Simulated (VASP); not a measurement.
# Si3C4 (Fd-3m) in VASP: single point with PBE

Aim: the single point of Si3C4 with PBE.

All numbers are computed with VASP 6.6.1; they aren't measurements. Logs are shortened: lines on timing, memory, paths and dates and some standing lists are left out, and cuts for length are marked.

## 1. The cell of the first run

It takes space group Fd-3m (No. 227, cubic). Conventional cell: a = 8.227 Å, b = 8.227 Å, c = 8.227 Å, α = 90.00°, β = 90.00°, γ = 90.00°. Si (site symmetry -43m) has 4 C at 1.87 Å within 2.5 Å. Si (site symmetry -3m) has 6 C at 2.01 Å within 2.7 Å. Within 2.5 Å of C (site symmetry 3m) lie 4 Si at 1.87 to 2.01 Å.

## 2. Single point, PBE

Input file INCAR:

```
  ALGO = Normal
  EDIFF = 1E-6
  ENCUT = 600
  GGA = PE
  GGA_COMPAT = False
  ISIF = 2
  ISMEAR = 0
  LASPH = True
  LCHARG = False
  LREAL = False
  LWAVE = False
  NBANDS = 41
  NELM = 120
  PREC = Accurate
  SIGMA = 0.2
```

Input file KPOINTS:

```
k-points
0
Gamma
  3 3 3
```

Input file POSCAR:

```
Si3C4
1.0
    0.0000000000      4.1133671163      4.1133671163
    4.1133671163      0.0000000000      4.1133671163
    4.1133671163      4.1133671163      0.0000000000
Si C
6 8
Direct
    0.5000000000      0.5000000000      0.5000000000
    0.7500000000      0.7500000000      0.7500000000
    0.1250000000      0.1250000000      0.1250000000
    0.1250000000      0.6250000000      0.1250000000
    0.6250000000      0.1250000000      0.1250000000
    0.1250000000      0.1250000000      0.6250000000
    0.8943003886      0.3685665371      0.3685665371
    0.3685665371      0.8943003886      0.3685665371
    0.3685665371      0.3685665371      0.8943003886
    0.3685665371      0.3685665371      0.3685665371
    0.8814334629      0.3556996114      0.8814334629
    0.8814334629      0.8814334629      0.8814334629
    0.3556996114      0.8814334629      0.8814334629
    0.8814334629      0.8814334629      0.3556996114
```

Potentials or basis: VASP PAW PBE potentials, release 64 (Si, C).

Run with:

```sh
$ cat potpaw_PBE.64/Si/POTCAR potpaw_PBE.64/C/POTCAR > POTCAR
$ mpirun -np 1 vasp_std > vasp.out
```

OUTCAR:

```text
EDIFF = 1E-6
   ENCUT = 600
   GGA = PE
   ISIF = 2
   ISMEAR = 0
   LASPH = True
   LREAL = False
   NELM = 120
   PREC = Accurate

 ion  position               nearest neighbor table
   1  0.500  0.500  0.500-   7 1.87   8 1.87   9 1.87  10 1.87
   2  0.750  0.750  0.750-  11 1.87  13 1.87  14 1.87  12 1.87
   3  0.125  0.125  0.125-   7 2.01   8 2.01  11 2.01  13 2.01   9 2.01  14 2.01   4 2.91   5 2.91
                             6 2.91   6 2.91   4 2.91   5 2.91
   4  0.125  0.625  0.125-  10 2.01  12 2.01   7 2.01   9 2.01  13 2.01  14 2.01   3 2.91   6 2.91
                             3 2.91   5 2.91   6 2.91   5 2.91
   5  0.625  0.125  0.125-  10 2.01  12 2.01   8 2.01  11 2.01   9 2.01  14 2.01   3 2.91   6 2.91
                             4 2.91   3 2.91   4 2.91   6 2.91
   6  0.125  0.125  0.625-  10 2.01  12 2.01   7 2.01  11 2.01   8 2.01  13 2.01   3 2.91   3 2.91
                             4 2.91   5 2.91   4 2.91   5 2.91
   7  0.894  0.369  0.369-   1 1.87   3 2.01   4 2.01   6 2.01
   8  0.369  0.894  0.369-   1 1.87   3 2.01   5 2.01   6 2.01
   9  0.369  0.369  0.894-   1 1.87   3 2.01   4 2.01   5 2.01
  10  0.369  0.369  0.369-   1 1.87   4 2.01   5 2.01   6 2.01
  11  0.881  0.356  0.881-   2 1.87   3 2.01   5 2.01   6 2.01
  12  0.881  0.881  0.881-   2 1.87   4 2.01   5 2.01   6 2.01
  13  0.356  0.881  0.881-   2 1.87   3 2.01   4 2.01   6 2.01
  14  0.881  0.881  0.356-   2 1.87   3 2.01   4 2.01   5 2.01

  LATTYP: Found a face centered cubic cell.
 ALAT       =     8.2267342326

  Lattice vectors:

 A1 = (   0.0000000000,   4.1133671163,   4.1133671163)
 A2 = (   4.1133671163,   0.0000000000,   4.1133671163)
 A3 = (   4.1133671163,   4.1133671163,   0.0000000000)

Analysis of symmetry for initial positions (statically):
=====================================================================
 Subroutine PRICEL returns:
 Original cell was already a primitive cell.

 Routine SETGRP: Setting up the symmetry group for a
 face centered cubic supercell.

 Subroutine GETGRP returns: Found 48 space group operations
 (whereof 24 operations were pure point group operations)
 out of a pool of 48 trial point group operations.

The static configuration has the point symmetry T_d .
 The point group associated with its full space group is O_h .

Analysis of symmetry for dynamics (positions and initial velocities):
=====================================================================
 Subroutine PRICEL returns:
 Original cell was already a primitive cell.

 Routine SETGRP: Setting up the symmetry group for a
 face centered cubic supercell.

 Subroutine GETGRP returns: Found 48 space group operations
 (whereof 24 operations were pure point group operations)
 out of a pool of 48 trial point group operations.

The dynamic configuration has the point symmetry T_d .
 The point group associated with its full space group is O_h .

 Subroutine INISYM returns: Found 48 space group operations
 (whereof 24 operations are pure point group operations),
 and found     1 'primitive' translations

----------------------------------------------------------------------------------------

                                     Primitive cell

  volume of cell :     139.1946

  direct lattice vectors                    reciprocal lattice vectors
     0.000000000  4.113367116  4.113367116    -0.121554917  0.121554917  0.121554917
     4.113367116  0.000000000  4.113367116     0.121554917 -0.121554917  0.121554917
     4.113367116  4.113367116  0.000000000     0.121554917  0.121554917 -0.121554917

  length of vectors
     5.817179563  5.817179563  5.817179563     0.210539293  0.210539293  0.210539293

  position of ions in fractional coordinates (direct lattice)
     0.500000000  0.500000000  0.500000000
     0.750000000  0.750000000  0.750000000
     0.125000000  0.125000000  0.125000000
     0.125000000  0.625000000  0.125000000
     0.625000000  0.125000000  0.125000000
     0.125000000  0.125000000  0.625000000
     0.894300389  0.368566537  0.368566537
     0.368566537  0.894300389  0.368566537
     0.368566537  0.368566537  0.894300389
     0.368566537  0.368566537  0.368566537
     0.881433463  0.355699611  0.881433463
     0.881433463  0.881433463  0.881433463
[... 27 lines left out ...]

 Generating k-lattice:

  Cartesian coordinates                     Fractional coordinates (reciprocal lattice)
    -0.040518306  0.040518306  0.040518306     0.333333333  0.000000000  0.000000000
     0.040518306 -0.040518306  0.040518306     0.000000000  0.333333333  0.000000000
     0.040518306  0.040518306 -0.040518306     0.000000000  0.000000000  0.333333333

  Length of vectors
     0.070179764  0.070179764  0.070179764

  Shift w.r.t. Gamma in fractional coordinates (k-lattice)
     0.000000000  0.000000000  0.000000000

 Subroutine IBZKPT returns following result:
 ===========================================

 Found      4 irreducible k-points:

 Following reciprocal coordinates:
            Coordinates               Weight
  0.000000  0.000000  0.000000      1.000000
  0.333333  0.000000  0.000000      8.000000
  0.333333  0.333333  0.000000      6.000000
 -0.333333  0.333333  0.000000     12.000000
   k-points           NKPTS =      4   k-points in BZ     NKDIM =      4   number of bands    NBANDS=     41
   number of dos      NEDOS =    301   number of ions     NIONS =     14
   total plane-waves  NPLWV = 110592
   dimension x,y,z NGX =    48 NGY =   48 NGZ =   48
   dimension x,y,z NGXF=    96 NGYF=   96 NGZF=   96
   ions per type =               6   8
   NGX,Y,Z   is equivalent  to a cutoff of  13.72, 13.72, 13.72 a.u.
   NGXF,Y,Z  is equivalent  to a cutoff of  27.44, 27.44, 27.44 a.u.
 SYSTEM =  unknown system
   PREC   = accura    normal or accurate (medium, high low for compatibility)
   ISTART =      0    job   : 0-new  1-cont  2-samecut
   ICHARG =      2    charge: 1-file 2-atom 10-const
   ISPIN  =      1    spin polarized calculation?
   LNONCOLLINEAR =      F non collinear calculations
   LSORBIT =      F    spin-orbit coupling
   LASPH  =      T    aspherical Exc in radial PAW
   ENCUT  =  600.0 eV  44.10 Ry    6.64 a.u.  11.62 11.62 11.62*2*pi/ulx,y,z
   NELM   =    120;   NELMIN=  2; NELMDL= -5     # of ELM steps
   EDIFF  = 0.1E-05   stopping-criterion for ELM
   LREAL  =      F    real-space projection
   EDIFFG = 0.1E-04   stopping-criterion for IOM
   NSW    =      0    number of steps for IOM
   IBRION =     -1    ionic relax: 0-MD 1-quasi-New 2-CG
   NFREE  =      0    steps in history (QN), initial steepest desc. (CG)
   ISIF   =      2    stress and relaxation
   ISYM   =      2    0-nonsym 1-usesym 2-fastsym
   POTIM  = 0.5000    time-step for ionic-motion
   TEBEG  =    0.0;   TEEND  =   0.0 temperature during run
   PSTRESS=    0.0 pullay stress
   NELECT =      56.0000    total number of electrons
   NUPDOWN=      -1.0000    fix difference up-down
   EMIN   =  10.00;   EMAX   =-10.00  energy-range for DOS
   EFERMI =   0.00;   METHOD = LEGACY
   ISMEAR =     0;   SIGMA  =   0.20  broadening in eV -4-tet -1-fermi 0-gaus
   EFERMI_NEDOS =   21; number of points for ismear=-14 and -15
   IALGO  =     38    algorithm
   IMIX   =      4    mixing-type and parameters
     AMIX     =   0.40;   BMIX     =  1.00
     AMIX_MAG =   1.60;   BMIX_MAG =  1.00
  volume/ion in A,a.u.               =       9.94        67.10
  Fermi-wavevector in a.u.,A,eV,Ry     =   1.208547  2.283822 19.872461  1.460585
  Thomas-Fermi vector in A             =   2.344151
   LORBIT       =      0    0 simple, 1 ext, 2 COOP (PROOUT), +10 PAW based schemes
   GGA     = PE    functional components
   LHFCALC =     F    Hartree Fock is set to
   AEXX    =    0.0000 exact exchange contribution
   IVDW    =     0    specifies the selected vdW correction
   LEPSILON=     F    determine dielectric tensor
   LRPA    =     F    only Hartree local field effects (RPA)
 non-spin polarized calculation
 Gauss-broadening in eV      SIGMA  =   0.20
  energy-cutoff  :      600.00
  volume of cell :      139.19
 maximum number of plane-waves:      4669
 NGX is ok and might be reduce to    48

 number of electron      55.9999999 magnetization

 Free energy of the ion-electron system (eV)
  ---------------------------------------------------
  ext. energy  EPLUGINS =         0.00000000
  ---------------------------------------------------
  free energy    TOTEN  =       -94.38801701 eV

  energy without entropy =      -94.21156897  energy(sigma->0) =      -94.29979299

 E-fermi :   7.7548     XC(G=0): -11.5324

 val. band max:        7.7405754028   @ k =   0.3333   0.3333   0.0000
 cond. band min:       7.9120345384   @ k =  -0.3333   0.3333   0.0000
 fundamental gap:      0.1714591356
 Fermi energy:         7.7548452959

 k-point     1 :       0.0000    0.0000    0.0000
  band No.  band energies     occupation
      1      -8.0565      2.00000
      2      -4.3073      2.00000
      3      -3.2030      2.00000
      4      -3.2030      2.00000
      5      -3.2030      2.00000
      6      -2.3429      2.00000
[... 161 lines left out ...]
     39      15.1283      0.00000
     40      16.4416      0.00000
 [bands above 40 left out]

------------------------ aborting loop because EDIFF is reached ----------------------------------------

  FORCE on cell =-STRESS in cart. coord.  units (eV):
  Direction    XX          YY          ZZ          XY          YZ          ZX
  --------------------------------------------------------------------------------------
  -------------------------------------------------------------------------------------
  Total       -0.3951030     -0.3951030     -0.3951030      0.0000000      0.0000000      0.0000000
  in kB       -4.5477698     -4.5477698     -4.5477698      0.0000000      0.0000000      0.0000000
  external PRESSURE =      -4.5477698 kB  Pullay stress =       0.0000000 kB

 VOLUME and BASIS-vectors are now :
 -----------------------------------------------------------------------------
  energy-cutoff  :      600.00
  volume of cell :      139.19
      direct lattice vectors                 reciprocal lattice vectors
     0.000000000  4.113367116  4.113367116    -0.121554917  0.121554917  0.121554917
     4.113367116  0.000000000  4.113367116     0.121554917 -0.121554917  0.121554917
     4.113367116  4.113367116  0.000000000     0.121554917  0.121554917 -0.121554917

 POSITION                                       TOTAL-FORCE (eV/Angst)
 -----------------------------------------------------------------------------------
      4.11337      4.11337      4.11337        -0.000000     -0.000000     -0.000000
      6.17005      6.17005      6.17005        -0.000000     -0.000000     -0.000000
      1.02834      1.02834      1.02834        -0.000000     -0.000000     -0.000000
      3.08503      1.02834      3.08503        -0.000000     -0.000000     -0.000000
      1.02834      3.08503      3.08503        -0.000000     -0.000000     -0.000000
      3.08503      3.08503      1.02834        -0.000000     -0.000000     -0.000000
      3.03210      5.19464      5.19464         0.026783     -0.026783     -0.026783
      5.19464      3.03210      5.19464        -0.026783      0.026783     -0.026783
      5.19464      5.19464      3.03210        -0.026783     -0.026783      0.026783
      3.03210      3.03210      3.03210         0.026783      0.026783      0.026783
      5.08878      7.25132      5.08878         0.026783     -0.026783      0.026783
      7.25132      7.25132      7.25132        -0.026783     -0.026783     -0.026783
      7.25132      5.08878      5.08878        -0.026783      0.026783      0.026783
      5.08878      5.08878      7.25132         0.026783      0.026783     -0.026783
 -----------------------------------------------------------------------------------
    total drift:                                0.000000      0.000000      0.000000

  FREE ENERGIE OF THE ION-ELECTRON SYSTEM (eV)
  ---------------------------------------------------
  free  energy   TOTEN  =       -94.3880170061 eV

  energy  without entropy=      -94.2115689728  energy(sigma->0) =      -94.29979299
```

Wall time 87 s (1 thread of Intel Xeon (Emerald Rapids), shared host); peak memory 0.3 GiB.

What came out:

```yaml
Free_energy: -94.3880 eV
Pressure: -0.5 GPa
Largest_force: 0.046 eV/Å
Band_gap_on_the_k_mesh: zero (bands 28 and 29 overlap by 1.28 eV)
```

Forces in eV/Å, atoms in the order of the input:
```
Si   0.000  0.000  0.000
Si   0.000  0.000  0.000
Si   0.000  0.000  0.000
Si   0.000  0.000  0.000
Si   0.000  0.000  0.000
Si   0.000  0.000  0.000
C    0.027 -0.027 -0.027
C   -0.027  0.027 -0.027
C   -0.027 -0.027  0.027
C    0.027  0.027  0.027
C    0.027 -0.027  0.027
C   -0.027 -0.027 -0.027
C   -0.027  0.027  0.027
C    0.027  0.027 -0.027
```

Caveat: the k points lie up to 0.44 Å⁻¹ apart, too coarse for converged energies and pressures of a metal.

The gap in the log of VASP goes by the Fermi energy; the results here count the filled bands.